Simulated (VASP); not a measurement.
# Sn (I4_1/amd) in VASP: a series of runs, part 3 of 3

VASP 6.6.1.

## 5. Single point, PBE (strain +0.000 along x and y, +0.050 along z)

Input file INCAR:

```
ALGO = Fast
EDIFF = 1E-6
ENCUT = 520
GGA = PE
ISIF = 2
ISMEAR = 0
LASPH = T
LCHARG = F
LREAL = F
LWAVE = F
NBANDS = 21
NELM = 60
PREC = Accurate
SIGMA = 0.15
```

Input file KPOINTS:

```
k-points
0
Gamma
  22 22 22
```

Input file POSCAR:

```
Sn
1.0
   -2.9643162537      2.9643162537      1.6971643136
    2.9643162537     -2.9643162537      1.6971643136
    2.9643162537      2.9643162537     -1.6971643136
Sn
2
Direct
    0.7500000000      0.2500000000      0.5000000000
    0.0000000000      0.0000000000      0.0000000000
```

Potentials or basis: VASP PAW PBE potentials, release 64 (Sn_d).

The run is started by

```
> cat potpaw_PBE.64/Sn_d/POTCAR > POTCAR
> mpirun -np 1 vasp_std > vasp.out
```

OUTCAR:

```text
EDIFF = 1E-6
   ENCUT = 520
   GGA = PE
   ISIF = 2
   ISMEAR = 0
   LASPH = T
   LREAL = F
   NELM = 60
   PREC = Accurate

 ion  position               nearest neighbor table
   1  0.750  0.250  0.500-   2 3.08   2 3.08   2 3.08   2 3.08
   2  0.000  0.000  0.000-   1 3.08   1 3.08   1 3.08   1 3.08

  LATTYP: Found a body centered tetragonal cell.
 ALAT       =     5.9286325074
 C/A-ratio  =     0.5725314603

  Lattice vectors:

 A1 = (  -2.9643162537,   2.9643162537,   1.6971643136)
 A2 = (   2.9643162537,  -2.9643162537,   1.6971643136)
 A3 = (   2.9643162537,   2.9643162537,  -1.6971643136)

Analysis of symmetry for initial positions (statically):
=====================================================================
 Subroutine PRICEL returns:
 Original cell was already a primitive cell.

 Routine SETGRP: Setting up the symmetry group for a
 body centered tetragonal supercell.

 Subroutine GETGRP returns: Found 16 space group operations
 (whereof  8 operations were pure point group operations)
 out of a pool of 16 trial point group operations.

The static configuration has the point symmetry D_2d.
 The point group associated with its full space group is D_4h.

Analysis of symmetry for dynamics (positions and initial velocities):
=====================================================================
 Subroutine PRICEL returns:
 Original cell was already a primitive cell.

 Routine SETGRP: Setting up the symmetry group for a
 body centered tetragonal supercell.

 Subroutine GETGRP returns: Found 16 space group operations
 (whereof  8 operations were pure point group operations)
 out of a pool of 16 trial point group operations.

The dynamic configuration has the point symmetry D_2d.
 The point group associated with its full space group is D_4h.

 Subroutine INISYM returns: Found 16 space group operations
 (whereof  8 operations are pure point group operations),
 and found     1 'primitive' translations

[... 110 lines left out ...]
   EFERMI_NEDOS =   21; number of points for ismear=-14 and -15
   IALGO  =     68    algorithm
   IMIX   =      4    mixing-type and parameters
     AMIX     =   0.40;   BMIX     =  1.00
     AMIX_MAG =   1.60;   BMIX_MAG =  1.00
  volume/ion in A,a.u.               =      29.83       201.28
  Fermi-wavevector in a.u.,A,eV,Ry     =   1.272281  2.404263 22.023751  1.618700
  Thomas-Fermi vector in A             =   2.405168
   LORBIT       =      0    0 simple, 1 ext, 2 COOP (PROOUT), +10 PAW based schemes
   GGA     = PE    functional components
   LHFCALC =     F    Hartree Fock is set to
   AEXX    =    0.0000 exact exchange contribution
   IVDW    =     0    specifies the selected vdW correction
   LEPSILON=     F    determine dielectric tensor
   LRPA    =     F    only Hartree local field effects (RPA)
 non-spin polarized calculation
 RMM-DIIS sequential band-by-band and
 Gauss-broadening in eV      SIGMA  =   0.15
  energy-cutoff  :      520.00
  volume of cell :       59.65
 maximum number of plane-waves:      1631
 NGX is ok and might be reduce to    36

 number of electron      27.9999989 magnetization

 Free energy of the ion-electron system (eV)
  ---------------------------------------------------
  ext. energy  EPLUGINS =         0.00000000
  ---------------------------------------------------
  free energy    TOTEN  =        -7.58274239 eV

  energy without entropy =       -7.57061496  energy(sigma->0) =       -7.57667868

 E-fermi :   6.8626     XC(G=0):  -9.8660

 val. band max:        6.8617109182   @ k =  -0.1364   0.1364   0.0909
 cond. band min:       6.8646343687   @ k =  -0.4545   0.4545   0.0455
 fundamental gap:      0.0029234505
 Fermi energy:         6.8625880414

 k-point     1 :       0.0000    0.0000    0.0000
  band No.  band energies     occupation
      1     -14.6960      2.00000
      2     -14.6007      2.00000
      3     -14.5890      2.00000
      4     -14.5547      2.00000
      5     -14.4832      2.00000
      6     -14.4832      2.00000
[... 565 lines left out ...]
     20      15.3864      0.00000
     21      16.8604      0.00000

 [... further k-points ...]

------------------------ aborting loop because EDIFF is reached ----------------------------------------

  FORCE on cell =-STRESS in cart. coord.  units (eV):
  Direction    XX          YY          ZZ          XY          YZ          ZX
  --------------------------------------------------------------------------------------
  -------------------------------------------------------------------------------------
  Total       -0.4486568     -0.4486568     -1.2082737      0.0000000      0.0000000      0.0000000
  in kB      -12.0501331    -12.0501331    -32.4521106      0.0000000      0.0000000      0.0000000
  external PRESSURE =     -18.8507922 kB  Pullay stress =       0.0000000 kB

 VOLUME and BASIS-vectors are now :
 -----------------------------------------------------------------------------
  energy-cutoff  :      520.00
  volume of cell :       59.65
      direct lattice vectors                 reciprocal lattice vectors
    -2.964316254  2.964316254  1.697164314     0.000000000  0.168672961  0.294609070
     2.964316254 -2.964316254  1.697164314     0.168672961  0.000000000  0.294609070
     2.964316254  2.964316254 -1.697164314     0.168672961  0.168672961  0.000000000

 POSITION                                       TOTAL-FORCE (eV/Angst)
 -----------------------------------------------------------------------------------
      0.00000      2.96432      0.84858         0.000000     -0.000000      0.000000
      0.00000      0.00000      0.00000        -0.000000      0.000000     -0.000000
 -----------------------------------------------------------------------------------
    total drift:                               -0.000000      0.000000     -0.000000

  FREE ENERGIE OF THE ION-ELECTRON SYSTEM (eV)
  ---------------------------------------------------
  free  energy   TOTEN  =        -7.5827423911 eV

  energy  without entropy=       -7.5706149619  energy(sigma->0) =       -7.57667868
```

OSZICAR:

```text
N       E                     dE             d eps       ncg     rms          rms(c)
DAV:   1     0.222749988753E+03    0.22275E+03   -0.14409E+04 35425   0.201E+03
DAV:   2     0.158172470322E+02   -0.20693E+03   -0.20276E+03 35238   0.451E+02
DAV:   3    -0.684240526000E+01   -0.22660E+02   -0.22491E+02 40901   0.135E+02
DAV:   4    -0.756910206616E+01   -0.72670E+00   -0.72626E+00 39543   0.269E+01
DAV:   5    -0.759903055411E+01   -0.29928E-01   -0.29928E-01 50126   0.513E+00    0.205E+00
RMM:   6    -0.758514461455E+01    0.13886E-01   -0.26697E-02 42667   0.195E+00    0.119E+00
RMM:   7    -0.758254416023E+01    0.26005E-02   -0.21784E-02 42251   0.164E+00    0.141E-01
RMM:   8    -0.758260258411E+01   -0.58424E-04   -0.31179E-03 46516   0.665E-01    0.506E-02
RMM:   9    -0.758272944547E+01   -0.12686E-03   -0.11482E-03 55555   0.279E-01    0.264E-02
RMM:  10    -0.758273957540E+01   -0.10130E-04   -0.94687E-05 49660   0.100E-01    0.641E-03
RMM:  11    -0.758274234056E+01   -0.27652E-05   -0.43438E-05 54356   0.561E-02    0.547E-03
RMM:  12    -0.758274239114E+01   -0.50577E-07   -0.54043E-06 36908   0.207E-02
   1 F= -.75827424E+01 E0= -.75766787E+01  d E =-.121274E-01
```

stdout:

```text
POSCAR found type information on POSCAR Sn
 POSCAR found :  1 types and       2 ions
 scaLAPACK will be used
 LDA part: xc-table for (Slater+PW92), standard interpolation
 POSCAR, INCAR and KPOINTS ok, starting setup
 FFT: planning ... GRIDC
 FFT: planning ... GRID_SOFT
 FFT: planning ... GRID
 WAVECAR not read
 entering main loop
WARNING in EDDRMM: call to ZHEGV failed, returncode =   6  3     20
WARNING in EDDRMM: call to ZHEGV failed, returncode =   8  4     20
WARNING in EDDRMM: call to ZHEGV failed, returncode =   8  4     20
WARNING in EDDRMM: call to ZHEGV failed, returncode =   6  3     21
WARNING in EDDRMM: call to ZHEGV failed, returncode =   8  4     21
WARNING in EDDRMM: call to ZHEGV failed, returncode =   6  3     19
WARNING in EDDRMM: call to ZHEGV failed, returncode =   8  4     19
WARNING in EDDRMM: call to ZHEGV failed, returncode =   8  4     20
WARNING in EDDRMM: call to ZHEGV failed, returncode =   6  3     19
WARNING in EDDRMM: call to ZHEGV failed, returncode =   6  3     20
WARNING in EDDRMM: call to ZHEGV failed, returncode =   8  4     19
WARNING in EDDRMM: call to ZHEGV failed, returncode =   6  3     20
WARNING in EDDRMM: call to ZHEGV failed, returncode =   8  4     19
WARNING in EDDRMM: call to ZHEGV failed, returncode =   8  4     20
```

Wall time 14 min (1 thread of Intel Xeon Platinum 8559C (Emerald Rapids), shared host); peak memory 0.85 GiB.

Results:

```
Free energy            : -7.5827 eV
Pressure               : -1.9 GPa
Band gap on the k mesh : zero (bands 14 and 15 overlap by 4.18 eV)
```

Stress tensor (GPa, compression positive):
```
-1.21  0.00  0.00
 0.00 -1.21  0.00
 0.00  0.00 -3.25
```

Caveat: the cell differs from its parent crystal (strain +0.000 along x and y, +0.050 along z); spin-orbit coupling is left out, which moves the levels of the heavy elements.

## 6. Overview

| cell | further INCAR settings | gap on the mesh (eV) | pressure (GPa) |
| --- | --- | --- | --- |
| a = 4.329 Å, angles 98.8, 98.8, 133.8°, 2 atoms | ALGO = Fast; EDIFF = 1e-06; NBANDS = 21 | none | 3.8 |
| a = 4.465 Å, angles 96.8, 96.8, 139.8°, 2 atoms | ALGO = Fast; EDIFF = 1e-06; NBANDS = 21 | none | 2.8 |
| a = 4.662 Å, angles 96.2, 96.2, 141.5°, 2 atoms | ALGO = Fast; EDIFF = 1e-07; NBANDS = 21 | none | -1.5 |
| a = 4.523 Å, angles 98.1, 98.1, 135.9°, 2 atoms | ALGO = Fast; EDIFF = 1e-06; NBANDS = 21 | none | -1.9 |

Alike in all rows: task single point; level PBE; potentials or basis VASP PAW PBE potentials, release 64 (Sn_d); no spin polarisation; k mesh 22 × 22 × 22; cutoff (eV) 520; smearing gaussian 0.15 eV.

Caveats: spin-orbit coupling is left out, which moves the levels of the heavy elements; the stress differs along the axes, from -0 to 6 GPa (at least some runs); the stress differs along the axes, from -3 to 2 GPa (at least some runs).

Absolute energies hang on the potentials; compare differences alone.
